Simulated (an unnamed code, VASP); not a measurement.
**Pt in VASP and in the unnamed code**

```
CELL_PARAMETERS angstrom
-1.58237 1.58237 1.58237
1.58237 -1.58237 1.58237
1.58237 1.58237 -1.58237
ATOMIC_POSITIONS crystal
Pt 0.00000 0.00000 0.00000
```

Alike in both runs: functional PBE; k mesh 18 × 18 × 18; occupations fermi-dirac, width 0.05 eV; non-collinear spin, spin-orbit coupling.

The unnamed code relaxed the structure, and its values are those at the end. VASP's run is a single point on that final structure, the one shown.

|  | VASP | unnamed code |
| --- | --- | --- |
| version | VASP 6.6.1 | unnamed code |
| potentials or method | VASP PAW PBE potentials, release 64 (Pt), cutoff 520 eV | all-electron LAPW |

VASP gave:

* pressure (GPa): -0.2

Task: Which values does the unnamed code return?

Result: Pressure (GPa): 0.0.

The unnamed code ran all-electron here, and VASP with PAW potentials.

Time and hardware:

- unnamed code: 252 s of wall time on 2 threads of an AMD EPYC 7R43 (Zen 3), started by `dft run input.yaml --threads 2 --pin off --max-ram 5120MiB --backend cpu --events-out ev --progress --plain --runs-dir out`.

Each run was timed once on a shared host, so it is rough. The unnamed code's time covers its whole relaxation, of 2 steps. The unnamed code was a development build. These times show the scale of the cost.
